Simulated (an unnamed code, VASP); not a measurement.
# Two plane-wave programs on MgCdO

INCAR

```
SYSTEM = MgCdO
PREC = Accurate
ENCUT = 750
EDIFF = 1E-6
ISMEAR = 0
SIGMA = 0.1
LREAL = .FALSE.
LASPH = .TRUE.
NELM = 120
ALGO = Normal
ISIF = 2
LWAVE = .FALSE.
LCHARG = .FALSE.
GGA = PE
NBANDS = 25
GGA_COMPAT = .FALSE.
```

File KPOINTS:

```
Automatic mesh
0
G
  6 6 4
  0 0 0
```

Contents of POSCAR:

```
MgCdO
1.0
    3.1690169865      0.0000000000      0.0000000000
    0.0000000000      3.4077686340      0.0000000000
    0.0000000000      0.0000000000      4.8459043995
Mg Cd O
1 1 1
Direct
    0.0000000000      0.5000000000      0.4069238509
    0.5000000000      0.0000000000      0.9597992977
    0.5000000000      0.5000000000      0.6332768514
```

Input for the unnamed code:

```yaml
crystal:
  lattice:
    - [3.1690169865, 0.0, 0.0]
    - [0.0, 3.407768634, 0.0]
    - [0.0, 0.0, 4.8459043995]
  atoms:
    - { symbol: Mg, position: [0.0, 0.5, 0.4069238509] }
    - { symbol: Cd, position: [0.5, 0.0, 0.9597992977] }
    - { symbol: O, position: [0.5, 0.5, 0.6332768514] }
basis:
  ecutwfc: 420
kpoints:
  mp_grid: { grid: [6, 6, 4] }
hamiltonian:
  xc: pbe
scf:
  occupations: { method: gaussian, width: 0.1 }
  lower_state_search: "off"
output:
  forces: true
  stress: true
  eigenvalues: true
```

Change from the starting cell: the structure that the rattled cell fell into.

Alike in both runs: task single point; functional PBE; k mesh 6 × 6 × 4; occupations gaussian, width 0.1 eV; no spin polarisation.

|  | VASP | unnamed code |
| --- | --- | --- |
| version | VASP 6.6.1 | unnamed code |
| potentials or method | VASP PAW PBE potentials, release 64 (Mg_sv, Cd_sv_GW, O), cutoff 750 eV | scalar-relativistic, plane waves, PAW |
| valence electrons in the cell | 36 | 36 |

The unnamed code gave:

- gap on the k mesh at the Fermi level (eV): none
- pressure (GPa): 0.1
- traceless stress, the component that is largest in VASP (GPa): -0.28
- rms of the force components (eV/Å): 0.002

Problem. Estimate VASP's values.

Solution. gap on the k mesh at the Fermi level (eV): none; pressure (GPa): -0.2; traceless stress, the component that is largest in VASP (GPa): -0.42; rms of the force components (eV/Å): 0.016.

Atom by atom the forces differ by 0.017 eV/Å (rms over components). A gap of «none» marks a metal or a gap that the smearing closes. With one functional, cell and mesh, what is left measures potentials, basis and numerics.

How long it took:

|  | unnamed code | VASP |
| --- | --- | --- |
| wall time | 3.1 s | not given |
| run on | 1 thread | 1 core |
| processor | Intel Xeon 6975P-C (Granite Rapids) | AMD EPYC 7R43 (Zen 3) |
| launch command | `dft run input.yaml --threads 1 --pin off --max-ram 2560MiB --backend cpu --events-out ev --progress --plain --runs-dir out` | `mpirun -np 1 vasp_std > vasp.out` |

Each time is that of a single run on a host shared with other jobs, which can slow it. A run may also have computed things that aren't shown. The unnamed code was a development build.
